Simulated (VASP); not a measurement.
# Cr (Im-3m) in VASP: a series of runs, part 2 of 2

VASP 6.6.1.

## Step 6: Single point, PBEsol (volume scaled by 1.06)

INCAR

```
SYSTEM = Cr
  PREC = Accurate
  ENCUT = 520
  EDIFF = 1E-7
  ISMEAR = 0
  SIGMA = 0.1
  LREAL = .False.
  LASPH = .True.
  NELM = 100
  ALGO = Normal
  ISIF = 2
  LWAVE = .False.
  LCHARG = .False.
  GGA = PS
  NBANDS = 12
```

KPOINTS

```
Automatic mesh
0
Gamma
  20 20 20
  0 0 0
```

POSCAR

```
Cr
1.0
   -1.4346819459      1.4346819459      1.4346819459
    1.4346819459     -1.4346819459      1.4346819459
    1.4346819459      1.4346819459     -1.4346819459
Cr
1
Direct
    0.0000000000      0.0000000000      0.0000000000
```

Potentials or basis: VASP PAW PBE potentials, release 64 (Cr_pv).

The run is started by

```sh
cat potpaw_PBE.64/Cr_pv/POTCAR > POTCAR
mpirun -np 1 vasp_std > vasp.out
```

OUTCAR:

```text
SYSTEM = Cr
   PREC = Accurate
   ENCUT = 520
   EDIFF = 1E-7
   ISMEAR = 0
   LREAL = .False.
   LASPH = .True.
   NELM = 100
   ISIF = 2
   GGA = PS

 ion  position               nearest neighbor table
   1  0.000  0.000  0.000-

  LATTYP: Found a body centered cubic cell.
 ALAT       =     2.8693638918

  Lattice vectors:

 A1 = (  -1.4346819459,   1.4346819459,   1.4346819459)
 A2 = (   1.4346819459,  -1.4346819459,   1.4346819459)
 A3 = (   1.4346819459,   1.4346819459,  -1.4346819459)

Analysis of symmetry for initial positions (statically):
=====================================================================
 Subroutine PRICEL returns:
 Original cell was already a primitive cell.

 Routine SETGRP: Setting up the symmetry group for a
 body centered cubic supercell.

 Subroutine GETGRP returns: Found 48 space group operations
 (whereof 48 operations were pure point group operations)
 out of a pool of 48 trial point group operations.

The static configuration has the point symmetry O_h .

Analysis of symmetry for dynamics (positions and initial velocities):
=====================================================================
 Subroutine PRICEL returns:
 Original cell was already a primitive cell.

 Routine SETGRP: Setting up the symmetry group for a
 body centered cubic supercell.

 Subroutine GETGRP returns: Found 48 space group operations
 (whereof 48 operations were pure point group operations)
 out of a pool of 48 trial point group operations.

The dynamic configuration has the point symmetry O_h .

 Subroutine INISYM returns: Found 48 space group operations
 (whereof 48 operations are pure point group operations),
 and found     1 'primitive' translations

----------------------------------------------------------------------------------------

                                     Primitive cell

  volume of cell :      11.8121

  direct lattice vectors                    reciprocal lattice vectors
    -1.434681946  1.434681946  1.434681946     0.000000000  0.348509300  0.348509300
     1.434681946 -1.434681946  1.434681946     0.348509300  0.000000000  0.348509300
     1.434681946  1.434681946 -1.434681946     0.348509300  0.348509300  0.000000000

  length of vectors
     2.484942023  2.484942023  2.484942023     0.492866578  0.492866578  0.492866578

  position of ions in fractional coordinates (direct lattice)
     0.000000000  0.000000000  0.000000000

  ion indices of the primitive-cell ions
   primitive index   ion index
                 1           1

----------------------------------------------------------------------------------------

 KPOINTS: Automatic mesh

Automatic generation of k-mesh.
 Grid dimensions read from file:
 generate k-points for:   20   20   20

 Generating k-lattice:

  Cartesian coordinates                     Fractional coordinates (reciprocal lattice)
     0.000000000  0.017425465  0.017425465     0.050000000  0.000000000  0.000000000
     0.017425465  0.000000000  0.017425465     0.000000000  0.050000000  0.000000000
     0.017425465  0.017425465  0.000000000     0.000000000  0.000000000  0.050000000

  Length of vectors
     0.024643329  0.024643329  0.024643329

  Shift w.r.t. Gamma in fractional coordinates (k-lattice)
     0.000000000  0.000000000  0.000000000

 Subroutine IBZKPT returns following result:
 ===========================================

 Found    256 irreducible k-points:

 Following reciprocal coordinates:
            Coordinates               Weight
  0.000000  0.000000  0.000000      1.000000
  0.050000  0.000000  0.000000     12.000000
  0.100000  0.000000  0.000000     12.000000
  0.150000  0.000000  0.000000     12.000000
  0.200000  0.000000  0.000000     12.000000
  0.250000  0.000000  0.000000     12.000000
[... 16 lines left out ...]
  0.200000  0.100000  0.000000     48.000000
  0.250000  0.100000  0.000000     48.000000
 [... further k-points ...]
   k-points           NKPTS =    256   k-points in BZ     NKDIM =    256   number of bands    NBANDS=     12
   number of dos      NEDOS =    301   number of ions     NIONS =      1
   total plane-waves  NPLWV =   5832
   dimension x,y,z NGX =    18 NGY =   18 NGZ =   18
   dimension x,y,z NGXF=    36 NGYF=   36 NGZF=   36
   ions per type =               1
   NGX,Y,Z   is equivalent  to a cutoff of  12.04, 12.04, 12.04 a.u.
   NGXF,Y,Z  is equivalent  to a cutoff of  24.08, 24.08, 24.08 a.u.
 SYSTEM =  Cr
   PREC   = accura    normal or accurate (medium, high low for compatibility)
   ISTART =      0    job   : 0-new  1-cont  2-samecut
   ICHARG =      2    charge: 1-file 2-atom 10-const
   ISPIN  =      1    spin polarized calculation?
   LNONCOLLINEAR =      F non collinear calculations
   LSORBIT =      F    spin-orbit coupling
   LASPH  =      T    aspherical Exc in radial PAW
   ENCUT  =  520.0 eV  38.22 Ry    6.18 a.u.   4.62  4.62  4.62*2*pi/ulx,y,z
   NELM   =    100;   NELMIN=  2; NELMDL= -5     # of ELM steps
   EDIFF  = 0.1E-06   stopping-criterion for ELM
   LREAL  =      F    real-space projection
   EDIFFG = 0.1E-05   stopping-criterion for IOM
   NSW    =      0    number of steps for IOM
   IBRION =     -1    ionic relax: 0-MD 1-quasi-New 2-CG
   NFREE  =      0    steps in history (QN), initial steepest desc. (CG)
   ISIF   =      2    stress and relaxation
   ISYM   =      2    0-nonsym 1-usesym 2-fastsym
   POTIM  = 0.5000    time-step for ionic-motion
   TEBEG  =    0.0;   TEEND  =   0.0 temperature during run
   PSTRESS=    0.0 pullay stress
   NELECT =      12.0000    total number of electrons
   NUPDOWN=      -1.0000    fix difference up-down
   EMIN   =  10.00;   EMAX   =-10.00  energy-range for DOS
   EFERMI =   0.00;   METHOD = LEGACY
   ISMEAR =     0;   SIGMA  =   0.10  broadening in eV -4-tet -1-fermi 0-gaus
   EFERMI_NEDOS =   21; number of points for ismear=-14 and -15
   IALGO  =     38    algorithm
   IMIX   =      4    mixing-type and parameters
     AMIX     =   0.40;   BMIX     =  1.00
     AMIX_MAG =   1.60;   BMIX_MAG =  1.00
  volume/ion in A,a.u.               =      11.81        79.71
  Fermi-wavevector in a.u.,A,eV,Ry     =   1.645734  3.109986 36.850564  2.708440
  Thomas-Fermi vector in A             =   2.735481
   LORBIT       =      0    0 simple, 1 ext, 2 COOP (PROOUT), +10 PAW based schemes
   GGA     = PS    functional components
   LHFCALC =     F    Hartree Fock is set to
   AEXX    =    0.0000 exact exchange contribution
   IVDW    =     0    specifies the selected vdW correction
   LEPSILON=     F    determine dielectric tensor
   LRPA    =     F    only Hartree local field effects (RPA)
 non-spin polarized calculation
 Gauss-broadening in eV      SIGMA  =   0.10
  energy-cutoff  :      520.00
  volume of cell :       11.81
 maximum number of plane-waves:       333
   NGX =  9   NGY =  9   NGZ =  9

 number of electron      11.9999983 magnetization

 Free energy of the ion-electron system (eV)
  ---------------------------------------------------
  ext. energy  EPLUGINS =         0.00000000
  ---------------------------------------------------
  free energy    TOTEN  =       -10.21169291 eV

  energy without entropy =      -10.20812282  energy(sigma->0) =      -10.20990786

 E-fermi :  10.5219     XC(G=0): -13.7029

 val. band max:       10.5202125047   @ k =  -0.1500   0.2000   0.1000
 cond. band min:      10.5490621108   @ k =   0.1500   0.0500   0.0000
 fundamental gap:      0.0288496062
 Fermi energy:        10.5218987813

 k-point     1 :       0.0000    0.0000    0.0000
  band No.  band energies     occupation
      1     -32.1037      2.00000
      2     -32.1037      2.00000
      3     -32.1037      2.00000
      4       2.7068      2.00000
      5       9.6274      2.00000
      6       9.6274      2.00000
      7       9.6274      2.00000
      8      11.5930      0.00000
      9      11.5930      0.00000
     10      17.5806      0.00000
     11      32.6251      0.00000
     12      32.6251      0.00000

 k-point     2 :       0.0500    0.0000    0.0000
  band No.  band energies     occupation
      1     -32.1258      2.00000
      2     -32.1105      2.00000
      3     -32.1039      2.00000
      4       2.8151      2.00000
      5       9.5859      2.00000
      6       9.6210      2.00000
      7       9.7001      2.00000
      8      11.5460      0.00000
      9      11.5959      0.00000
     10      17.5807      0.00000
     11      32.3561      0.00000
     12      32.5937      0.00000
[... 316 lines left out ...]
 k-point    24 :       0.2500    0.1000    0.0000
  band No.  band energies     occupation
      1     -32.6865      2.00000
      2     -32.2923      2.00000
      3     -32.1363      2.00000
      4       5.8742      2.00000
      5       8.6069      2.00000
      6       9.0930      2.00000
      7      11.2388      0.00000
      8      11.8661      0.00000
      9      12.2189      0.00000
     10      17.5802      0.00000
     11      25.3040      0.00000
     12      28.4519      0.00000

 [... further k-points ...]
[... 5 lines left out ...]
  --------------------------------------------------------------------------------------
  -------------------------------------------------------------------------------------
  Total       -1.1068024     -1.1068024     -1.1068024      0.0000000      0.0000000     -0.0000000
  in kB     -150.1252654   -150.1252654   -150.1252654      0.0000000      0.0000000     -0.0000000
  external PRESSURE =    -150.1252654 kB  Pullay stress =       0.0000000 kB

 VOLUME and BASIS-vectors are now :
 -----------------------------------------------------------------------------
  energy-cutoff  :      520.00
  volume of cell :       11.81
      direct lattice vectors                 reciprocal lattice vectors
    -1.434681946  1.434681946  1.434681946     0.000000000  0.348509300  0.348509300
     1.434681946 -1.434681946  1.434681946     0.348509300  0.000000000  0.348509300
     1.434681946  1.434681946 -1.434681946     0.348509300  0.348509300  0.000000000

 POSITION                                       TOTAL-FORCE (eV/Angst)
 -----------------------------------------------------------------------------------
      0.00000      0.00000      0.00000         0.000000      0.000000      0.000000
 -----------------------------------------------------------------------------------
    total drift:                               -0.000000      0.000000      0.000000

  FREE ENERGIE OF THE ION-ELECTRON SYSTEM (eV)
  ---------------------------------------------------
  free  energy   TOTEN  =       -10.2116929099 eV

  energy  without entropy=      -10.2081228198  energy(sigma->0) =      -10.20990786
```

OSZICAR:

```text
N       E                     dE             d eps       ncg     rms          rms(c)
DAV:   1     0.781406476944E+02    0.78141E+02   -0.70360E+03  6212   0.119E+03
DAV:   2    -0.109555114752E+02   -0.89096E+02   -0.85621E+02  6284   0.293E+02
DAV:   3    -0.121420184082E+02   -0.11865E+01   -0.11807E+01  6804   0.407E+01
DAV:   4    -0.121480561795E+02   -0.60378E-02   -0.60376E-02  6556   0.292E+00
DAV:   5    -0.121481288267E+02   -0.72647E-04   -0.72649E-04  6764   0.294E-01    0.135E+01
DAV:   6    -0.102458566408E+02    0.19023E+01   -0.51921E+00  6448   0.380E+01    0.228E+00
DAV:   7    -0.102245616092E+02    0.21295E-01   -0.75132E-02  6272   0.385E+00    0.115E+00
DAV:   8    -0.102118702634E+02    0.12691E-01   -0.29793E-03  6816   0.900E-01    0.161E-01
DAV:   9    -0.102116840273E+02    0.18624E-03   -0.79410E-04  6304   0.456E-01    0.320E-02
DAV:  10    -0.102116971377E+02   -0.13110E-04   -0.11177E-05  6512   0.393E-02    0.935E-03
DAV:  11    -0.102116929199E+02    0.42178E-05   -0.12893E-06  6856   0.196E-02    0.544E-04
DAV:  12    -0.102116929099E+02    0.99631E-08   -0.49521E-09  3268   0.942E-04
   1 F= -.10211693E+02 E0= -.10209908E+02  d E =-.357009E-02
```

stdout:

```text
POSCAR found type information on POSCAR Cr
 POSCAR found :  1 types and       1 ions
 scaLAPACK will be used
 -----------------------------------------------------------------------------
|                                                                             |
|                                                                             |
|     You enforced a specific xc type in the INCAR file but a different       |
|     I HOPE YOU KNOW WHAT YOU ARE DOING!                                     |
|                                                                             |
 -----------------------------------------------------------------------------

 LDA part: xc-table for (Slater+PW92), standard interpolation
 POSCAR, INCAR and KPOINTS ok, starting setup
 FFT: planning ... GRIDC
 FFT: planning ... GRID_SOFT
 FFT: planning ... GRID
 WAVECAR not read
 entering main loop
```

It took 17 s on 1 thread of Intel Xeon 6975P-C, shared host; peak memory 0.14 GiB.

What came out:

- Free energy: -10.2117 eV
- Pressure: -15.0 GPa
- Band gap on the k mesh: zero (band 6 reaches 12.90 eV, above the bottom of band 7 at 9.63 eV)

Caveat: the PAW data sets were made with another functional, which shifts forces and pressure a little; the run has no spin polarisation. Spin polarisation is off, so any magnetic state and its effect on volume and gap are missing.

## Step 7: Overview

```tsv
cell	gap on the mesh (eV)	pressure (GPa)
a = 2.387 Å, angles 109.5°, 1 atom	none	19.3
a = 2.413 Å, angles 109.5°, 1 atom	none	8.6
a = 2.437 Å, angles 109.5°, 1 atom	none	-0.5
a = 2.461 Å, angles 109.5°, 1 atom	none	-8.4
a = 2.485 Å, angles 109.5°, 1 atom	none	-15.0
```

Alike in all rows: task single point; level PBEsol; potentials or basis VASP PAW PBE potentials, release 64 (Cr_pv); no spin polarisation; k mesh 20 × 20 × 20; cutoff (eV) 520; smearing gaussian 0.1 eV.

Caveats: the PAW data sets were made with another functional, which shifts forces and pressure a little; the run has no spin polarisation.

Total energies depend on the potentials used, so only differences within one code and one set of settings carry meaning.
